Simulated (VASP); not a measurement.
# Pt (Fm-3m) in VASP: further runs

Pt is run at these levels: LDA; tasks: relaxation of cell and atoms, single point.

Everything below comes from runs of VASP 6.6.1. Logs are shortened: lines on timing, memory, paths and dates and some standing lists are left out, and cuts for length are marked.

## 1. The cell of the first run

Symmetry: Fm-3m, No. 225, cubic system. The conventional cell has a = 3.920 Å, b = 3.920 Å, c = 3.920 Å, α = 90.00°, β = 90.00°, γ = 90.00°. Pt (site symmetry m-3m) has 12 Pt at 2.77 Å within 3.7 Å.

## 2. Relaxation of cell and atoms, LDA

INCAR reads:

```
PREC     = Accurate       # precision mode
ENCUT    = 500            # plane-wave cutoff, eV
EDIFF    = 1E-7           # SCF threshold, eV
ISMEAR   = 0              # smearing method
SIGMA    = 0.1            # smearing width, eV
LREAL    = False          # projectors in reciprocal space
LASPH    = True           # aspherical terms in the spheres
NELM     = 120            # most SCF steps
ALGO     = Normal         # electronic algorithm
ISIF     = 3              # what is computed and relaxed
LWAVE    = False          # write WAVECAR
LCHARG   = False          # write CHGCAR
IBRION   = 2              # ionic algorithm
NSW      = 100            # ionic steps
EDIFFG   = -0.002         # ionic threshold
GGA_COMPAT= False        
NELMIN   = 4
```

KPOINTS reads:

```
regular mesh
0
Gamma
  18 18 18
```

POSCAR reads:

```
Pt
1.0
    0.0000000000      1.9600000000      1.9600000000
    1.9600000000      0.0000000000      1.9600000000
    1.9600000000      1.9600000000      0.0000000000
Pt
1
Direct
    0.0000000000      0.0000000000      0.0000000000
```

Potentials or basis: VASP PAW LDA potentials, release 64 (Pt).

The run is started by

```console
$ cat potpaw_LDA.64/Pt/POTCAR > POTCAR
$ mpirun -np 1 vasp_std > vasp.out
```

OUTCAR:

```text
PREC = Accurate
   ENCUT = 500
   EDIFF = 1E-7
   ISMEAR = 0
   LREAL = False
   LASPH = True
   NELM = 120
   ISIF = 3
   IBRION = 2
   NSW = 100
   EDIFFG = -0.002
   NELMIN = 4

 ion  position               nearest neighbor table
   1  0.000  0.000  0.000-

  LATTYP: Found a face centered cubic cell.
 ALAT       =     3.9200000000

  Lattice vectors:

 A1 = (   0.0000000000,   1.9600000000,   1.9600000000)
 A2 = (   1.9600000000,   0.0000000000,   1.9600000000)
 A3 = (   1.9600000000,   1.9600000000,   0.0000000000)

Analysis of symmetry for initial positions (statically):
=====================================================================
 Subroutine PRICEL returns:
 Original cell was already a primitive cell.

 Routine SETGRP: Setting up the symmetry group for a
 face centered cubic supercell.

 Subroutine GETGRP returns: Found 48 space group operations
 (whereof 48 operations were pure point group operations)
 out of a pool of 48 trial point group operations.

The static configuration has the point symmetry O_h .

Analysis of symmetry for dynamics (positions and initial velocities):
=====================================================================
 Subroutine PRICEL returns:
 Original cell was already a primitive cell.

 Routine SETGRP: Setting up the symmetry group for a
 face centered cubic supercell.

 Subroutine GETGRP returns: Found 48 space group operations
 (whereof 48 operations were pure point group operations)
 out of a pool of 48 trial point group operations.

The dynamic configuration has the point symmetry O_h .

 Subroutine INISYM returns: Found 48 space group operations
 (whereof 48 operations are pure point group operations),
 and found     1 'primitive' translations

----------------------------------------------------------------------------------------

                                     Primitive cell

  volume of cell :      15.0591

  direct lattice vectors                    reciprocal lattice vectors
     0.000000000  1.960000000  1.960000000    -0.255102041  0.255102041  0.255102041
     1.960000000  0.000000000  1.960000000     0.255102041 -0.255102041  0.255102041
     1.960000000  1.960000000  0.000000000     0.255102041  0.255102041 -0.255102041

  length of vectors
     2.771858582  2.771858582  2.771858582     0.441849696  0.441849696  0.441849696

  position of ions in fractional coordinates (direct lattice)
     0.000000000  0.000000000  0.000000000

  ion indices of the primitive-cell ions
   primitive index   ion index
                 1           1

----------------------------------------------------------------------------------------

 KPOINTS: regular mesh

Automatic generation of k-mesh.
 Grid dimensions read from file:
 generate k-points for:   18   18   18

 Generating k-lattice:

  Cartesian coordinates                     Fractional coordinates (reciprocal lattice)
    -0.014172336  0.014172336  0.014172336     0.055555556  0.000000000  0.000000000
     0.014172336 -0.014172336  0.014172336     0.000000000  0.055555556  0.000000000
     0.014172336  0.014172336 -0.014172336     0.000000000  0.000000000  0.055555556

  Length of vectors
     0.024547205  0.024547205  0.024547205

  Shift w.r.t. Gamma in fractional coordinates (k-lattice)
     0.000000000  0.000000000  0.000000000

 Subroutine IBZKPT returns following result:
 ===========================================

 Found    195 irreducible k-points:

 Following reciprocal coordinates:
            Coordinates               Weight
  0.000000  0.000000  0.000000      1.000000
  0.055556  0.000000  0.000000      8.000000
  0.111111  0.000000  0.000000      8.000000
  0.166667  0.000000  0.000000      8.000000
  0.222222  0.000000  0.000000      8.000000
  0.277778  0.000000  0.000000      8.000000
[... 16 lines left out ...]
 -0.277778  0.055556  0.000000     24.000000
 -0.222222  0.055556  0.000000     24.000000
 [... further k-points ...]
   k-points           NKPTS =    195   k-points in BZ     NKDIM =    195   number of bands    NBANDS=      9
   number of dos      NEDOS =    301   number of ions     NIONS =      1
   total plane-waves  NPLWV =   8000
   dimension x,y,z NGX =    20 NGY =   20 NGZ =   20
   dimension x,y,z NGXF=    40 NGYF=   40 NGZF=   40
   ions per type =               1
   NGX,Y,Z   is equivalent  to a cutoff of  12.00, 12.00, 12.00 a.u.
   NGXF,Y,Z  is equivalent  to a cutoff of  23.99, 23.99, 23.99 a.u.
 SYSTEM =  unknown system
   PREC   = accura    normal or accurate (medium, high low for compatibility)
   ISTART =      0    job   : 0-new  1-cont  2-samecut
   ICHARG =      2    charge: 1-file 2-atom 10-const
   ISPIN  =      1    spin polarized calculation?
   LNONCOLLINEAR =      F non collinear calculations
   LSORBIT =      F    spin-orbit coupling
   LASPH  =      T    aspherical Exc in radial PAW
   ENCUT  =  500.0 eV  36.75 Ry    6.06 a.u.   5.05  5.05  5.05*2*pi/ulx,y,z
   NELM   =    120;   NELMIN=  4; NELMDL= -5     # of ELM steps
   EDIFF  = 0.1E-06   stopping-criterion for ELM
   LREAL  =      F    real-space projection
   EDIFFG = -.2E-02   stopping-criterion for IOM
   NSW    =    100    number of steps for IOM
   IBRION =      2    ionic relax: 0-MD 1-quasi-New 2-CG
   NFREE  =      1    steps in history (QN), initial steepest desc. (CG)
   ISIF   =      3    stress and relaxation
   ISYM   =      2    0-nonsym 1-usesym 2-fastsym
   POTIM  = 0.5000    time-step for ionic-motion
   TEBEG  =    0.0;   TEEND  =   0.0 temperature during run
   PSTRESS=    0.0 pullay stress
   NELECT =      10.0000    total number of electrons
   NUPDOWN=      -1.0000    fix difference up-down
   EMIN   =  10.00;   EMAX   =-10.00  energy-range for DOS
   EFERMI =   0.00;   METHOD = LEGACY
   ISMEAR =     0;   SIGMA  =   0.10  broadening in eV -4-tet -1-fermi 0-gaus
   EFERMI_NEDOS =   21; number of points for ismear=-14 and -15
   IALGO  =     38    algorithm
   IMIX   =      4    mixing-type and parameters
     AMIX     =   0.40;   BMIX     =  1.00
     AMIX_MAG =   1.60;   BMIX_MAG =  1.00
  volume/ion in A,a.u.               =      15.06       101.62
  Fermi-wavevector in a.u.,A,eV,Ry     =   1.428265  2.699029 27.755077  2.039941
  Thomas-Fermi vector in A             =   2.548345
   LORBIT       =      0    0 simple, 1 ext, 2 COOP (PROOUT), +10 PAW based schemes
   GGA     = CA    functional components
   LHFCALC =     F    Hartree Fock is set to
   AEXX    =    0.0000 exact exchange contribution
   IVDW    =     0    specifies the selected vdW correction
   LEPSILON=     F    determine dielectric tensor
   LRPA    =     F    only Hartree local field effects (RPA)
 conjugate gradient relaxation of ions
 non-spin polarized calculation
 Gauss-broadening in eV      SIGMA  =   0.10
  energy-cutoff  :      500.00
  volume of cell :       15.06
 maximum number of plane-waves:       392
   NGX = 11   NGY = 11   NGZ = 11

--------------------------------------- Ionic step        1  -------------------------------------------

 number of electron      10.0000001 magnetization

 Free energy of the ion-electron system (eV)
  ---------------------------------------------------
  ext. energy  EPLUGINS =         0.00000000
  ---------------------------------------------------
  free energy    TOTEN  =        -7.50300360 eV

  energy without entropy =       -7.49234856  energy(sigma->0) =       -7.49767608

------------------------ aborting loop because EDIFF is reached ----------------------------------------

  FORCE on cell =-STRESS in cart. coord.  units (eV):
  Direction    XX          YY          ZZ          XY          YZ          ZX
  --------------------------------------------------------------------------------------
  -------------------------------------------------------------------------------------
  Total       -0.4849705     -0.4849705     -0.4849705     -0.0000000      0.0000000     -0.0000000
  in kB      -51.5973895    -51.5973895    -51.5973895     -0.0000000      0.0000000     -0.0000000
  external PRESSURE =     -51.5973895 kB  Pullay stress =       0.0000000 kB
[... 90 lines left out ...]
  energy  without entropy=       -7.4969784419  energy(sigma->0) =       -7.50215732

--------------------------------------- Ionic step        4  -------------------------------------------

 number of electron      10.0000000 magnetization

 Free energy of the ion-electron system (eV)
  ---------------------------------------------------
  ext. energy  EPLUGINS =         0.00000000
  ---------------------------------------------------
  free energy    TOTEN  =        -7.50733817 eV

  energy without entropy =       -7.49698643  energy(sigma->0) =       -7.50216230

 E-fermi :  11.5186     XC(G=0): -13.7988

 val. band max:       11.5138024696   @ k =  -0.3333   0.3889   0.1111
 cond. band min:      11.5313399399   @ k =   0.3889   0.2222   0.0000
 fundamental gap:      0.0175374703
 Fermi energy:        11.5185710224

 k-point     1 :       0.0000    0.0000    0.0000
  band No.  band energies     occupation
      1       1.0536      2.00000
      2       7.5757      2.00000
      3       7.5757      2.00000
      4       7.5757      2.00000
      5       9.8373      2.00000
      6       9.8373      2.00000
      7      26.0811      0.00000
      8      31.1108      0.00000
      9      31.1108      0.00000
[... 265 lines left out ...]
 k-point    24 :      -0.2222    0.0556    0.0000
  band No.  band energies     occupation
      1       3.1301      2.00000
      2       7.0716      2.00000
      3       7.9867      2.00000
      4       8.0555      2.00000
      5       9.6239      2.00000
      6      10.3328      2.00000
      7      25.2932      0.00000
      8      28.1042      0.00000
      9      32.7364      0.00000

 [... further k-points ...]

------------------------ aborting loop because EDIFF is reached ----------------------------------------

  FORCE on cell =-STRESS in cart. coord.  units (eV):
  Direction    XX          YY          ZZ          XY          YZ          ZX
  --------------------------------------------------------------------------------------
  -------------------------------------------------------------------------------------
  Total       -0.0010867     -0.0010867     -0.0010867      0.0000000      0.0000000     -0.0000000
  in kB       -0.1176795     -0.1176795     -0.1176795      0.0000000      0.0000000     -0.0000000
  external PRESSURE =      -0.1176795 kB  Pullay stress =       0.0000000 kB
[... 16 lines left out ...]
  FREE ENERGIE OF THE ION-ELECTRON SYSTEM (eV)
  ---------------------------------------------------
  free  energy   TOTEN  =        -7.5073381673 eV

  energy  without entropy=       -7.4969864345  energy(sigma->0) =       -7.50216230

 reached required accuracy - stopping structural energy minimisation
```

Run time: 40 s. Hardware: 1 thread of Intel Xeon 8481C, shared host; peak memory 0.15 GiB.

Results:

```
Free energy                           : -7.5073 eV
Relaxed volume                        : 14.80 Å³/atom
Relaxed cell                          : a = 2.756 Å, b = 2.756 Å, c = 2.756 Å, α = 60.00°, β = 60.00°, γ = 60.00°
Space group after relaxing (to 0.1 Å) : Fm-3m (No. 225)
Energy gained by relaxing             : 4.3 meV/atom
Ionic steps                           : 4
Pressure after relaxing               : 0.0 GPa
Band gap on the k mesh                : zero (bands 5 and 6 overlap by 2.30 eV)
```

Step by step:
```
step  energy change (eV)  largest force (eV/Å)  pressure (GPa)  volume (Å³)
   1              0.0000                0.0000           -5.16        15.06
   2              0.0384                0.0000           18.87        14.03
   3             -0.0043                0.0000           -0.12        14.80
   4             -0.0043                0.0000           -0.01        14.80
```

Final structure:
```
Pt
1.0
     0.00000    1.94850    1.94850
     1.94850    0.00000    1.94850
     1.94850    1.94850    0.00000
Pt
1
Direct
  0.00000 0.00000 0.00000
```

Caveat: spin-orbit coupling is left out, which moves the levels of the heavy elements.

## 3. Single point, LDA

This run uses another cell than the first one, of 14.76 Å³/atom.

INCAR reads:

```
SYSTEM = Pt
PREC = Accurate
ENCUT = 500
EDIFF = 1E-6
ISMEAR = 0
SIGMA = 0.1
LREAL = .False.
LASPH = .True.
NELM = 120
ALGO = Normal
ISIF = 2
LWAVE = .False.
LCHARG = .True.
GGA = CA
LELF = .True.
LVHAR = .True.
NBANDS = 11
GGA_COMPAT = .False.
```

KPOINTS reads:

```
regular mesh
0
Gamma
  18 18 18
  0 0 0
```

POSCAR reads:

```
Pt
1.0
    0.0000000000      1.9467946926      1.9467946926
    1.9467946926      0.0000000000      1.9467946926
    1.9467946926      1.9467946926      0.0000000000
Pt
1
Direct
    0.0000000000      0.0000000000      0.0000000000
```

Potentials or basis: VASP PAW LDA potentials, release 64 (Pt).

The run is started by

```console
$ cat potpaw_LDA.64/Pt/POTCAR > POTCAR
$ mpirun -np 1 vasp_std > vasp.out
```

Wall time 20 s (1 thread of Intel Xeon (Emerald Rapids), shared host); peak memory 0.14 GiB.

The run converged. Its results:

| Quantity | Value |
| --- | --- |
| Free energy | -7.5070 eV |
| Pressure | 0.8 GPa |
| Band gap on the k mesh | zero (bands 5 and 6 overlap by 2.32 eV) |

Levels at points of the mesh, in eV from the Fermi level:
| k point | band 3 | band 4 | band 5 | band 6 | band 7 | band 8 |
| --- | --- | --- | --- | --- | --- | --- |
| (0.00, 0.00, 0.00) | -3.96 | -3.96 | -1.69 | -1.69 | 14.55 | 19.60 |
| (0.50, 0.00, 0.00) | -4.02 | -0.57 | 0.05 | 0.05 | 5.99 | 14.13 |
| (0.50, 0.50, 0.00) | 0.03 | 0.51 | 0.51 | 1.72 | 9.10 | 11.40 |

Caveat: spin-orbit coupling is left out, which moves the levels of the heavy elements.
